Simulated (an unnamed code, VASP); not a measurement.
## Two plane-wave programs on Se

```
CELL_PARAMETERS angstrom
4.35517 0.00000 0.00000
-2.17758 3.77169 0.00000
0.00000 0.00000 4.80097
ATOMIC_POSITIONS crystal
Se 0.21700 0.00000 0.16667
Se 0.00000 0.21700 0.83333
Se 0.78300 0.78300 0.50000
```

Change from the starting cell: zz strain of -3 %, PAW files.

Alike in both runs: task electric field gradients; functional LDA; k mesh 8 × 8 × 6; occupations fermi-dirac, width 0.03 eV; no spin polarisation.

|  | VASP | unnamed code |
| --- | --- | --- |
| version | VASP 6.6.1 | unnamed code |
| potentials or method | VASP PAW LDA potentials, release 64 (Se) | PAW with the unnamed code's default frozen-core files, scalar-relativistic |
| plane-wave cutoff (eV) | 520 | 420 |
| valence electrons in the cell | 18 | 48 |

```csv
,VASP,unnamed code,unnamed code less VASP
gap on the k mesh at the Fermi level (eV),1.17,1.18,+0.007
pressure (GPa),4.6,4.3,-0.32
"traceless stress, the component that is largest in VASP (GPa)",3.26,3.13,-0.131
rms of the force components (eV/Å),0.848,0.804,-0.0443
size of Vzz on the site where it differs most (V/Å²),480.6,496.9,+16.32
```

LDA's correlation is that of Perdew and Zunger in VASP and of Perdew and Wang (1992) in the unnamed code. Atom by atom the forces differ by 0.044 eV/Å (rms over components). VASP's potentials hold 18 valence electrons a cell and the unnamed code's 48, so a difference there can come from the potentials and not from the codes.

How long it took:

|  | VASP | unnamed code |
| --- | --- | --- |
| wall time | not given | 8.4 s |
| run on | 1 core | 1 thread |
| processor | Intel Xeon 8259CL | Intel Xeon Platinum 8488C (Sapphire Rapids) |
| launch command | `mpirun -np 1 vasp_std > vasp.out` | `dft run input.yaml --threads 1 --pin off --max-ram 6144MiB --backend cpu --events-out ev --progress --plain --runs-dir out` |

Each run was timed once on a host shared with other jobs, which can slow it. A run may also have computed things that aren't shown. The unnamed code was a development build.
